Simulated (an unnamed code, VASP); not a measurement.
## One calculation of RbH2, two programs

```
Rb H
1.0
     4.32852    0.00000    0.00000
     0.00000    6.12145    0.00000
     0.00000    0.00000    8.65704
Rb H
2 4
Direct
  0.00000 0.00000 0.62500
  0.50000 0.50000 0.37500
  0.00000 0.50000 0.62500
  0.50000 0.00000 0.37500
  0.00000 0.50000 0.12500
  0.50000 0.00000 0.87500
```

Change from the starting cell: ordered vacancies on the cation sites of rock salt (Pmmn, No. 59).

Alike in both runs: task single point; functional PBE; k mesh 4 × 4 × 2; occupations gaussian, width 0.1 eV; no spin polarisation.

```csv
,VASP,unnamed code
version,VASP 6.6.1,unnamed code
potentials or method,"VASP PAW PBE potentials, release 64 (Rb_sv, H)","scalar-relativistic, plane waves, PAW"
plane-wave cutoff (eV),500,420
valence electrons in the cell,22,22
```

```tsv
	VASP	unnamed code	unnamed code less VASP
gap on the k mesh at the Fermi level (eV)	none	none	-
pressure (GPa)	-0.9	-0.8	+0.03
traceless stress, the component that is largest in VASP (GPa)	0.68	0.68	0.000
rms of the force components (eV/Å)	0.169	0.169	+0.0001
```

Atom by atom the forces differ by 0.001 eV/Å (rms over components). A gap of «none» marks a metal or a gap that the smearing closes. With one functional, cell and mesh, what is left measures potentials, basis and numerics.

The k mesh is coarse, so the values compare programs but aren't converged.

Time and hardware:

|  | VASP | unnamed code |
| --- | --- | --- |
| wall time | not given | 3.5 s |
| run on | 1 core | 1 thread |
| processor | Intel Xeon 8481C | Arm Neoverse V2 |
| launch command | `mpirun -np 1 vasp_std > vasp.out` | `dft run input.yaml --threads 1 --pin off --max-ram 2048MiB --backend cpu --events-out ev --progress --plain --runs-dir out` |

Each run was timed once on a host shared with other jobs, which can slow it. A run may also have computed things that aren't shown. The unnamed code was a development build. These times show the scale of the cost.
